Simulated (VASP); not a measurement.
## Si: single point with PBE

Si:

```
CELL_PARAMETERS angstrom
0.00000 2.66813 2.66813
2.66813 0.00000 2.66813
2.66813 2.66813 0.00000
ATOMIC_POSITIONS crystal
Si 0.75000 0.75000 0.75000
Si 0.50000 0.50000 0.50000
```

```json
{"Program": "VASP 6.6.1", "Task": "single point", "Functional": "PBE", "Potentials or basis": "VASP PAW PBE potentials, release 64 (Si)", "Cutoff": "500 eV", "k mesh": "12 × 12 × 12", "Occupations": "gaussian, width 0.02 eV", "Spin": "no spin polarisation", "Dipole correction": "no", "Further INCAR settings": "ALGO = Normal; EDIFF = 1e-06; NBANDS = 11"}
```

* Pressure: 7.6 GPa
* Band gap on the k mesh: 0.47 eV (least direct gap 2.59 eV)

Levels at points of the mesh, in eV from the valence-band top:
| k point | band 1 | band 2 | band 3 | band 4 | band 5 | band 6 | band 7 | band 8 |
| --- | --- | --- | --- | --- | --- | --- | --- | --- |
| (0.00, 0.00, 0.00) | -12.33 | 0.00 | 0.00 | 0.00 | 2.59 | 2.59 | 2.59 | 3.99 |
| (0.50, 0.00, 0.00) | -9.86 | -7.22 | -1.24 | -1.24 | 1.73 | 3.31 | 3.31 | 7.79 |
| (0.50, 0.50, 0.00) | -7.99 | -7.99 | -2.99 | -2.99 | 0.60 | 0.60 | 10.58 | 10.58 |

It took 17 s on 1 thread of Intel(R) Xeon(R) Processor (Emerald Rapids), with other jobs on the host, peak memory 0.15 GiB.

Caveat: the cell stands under pressure. A k mesh can miss the band edges.
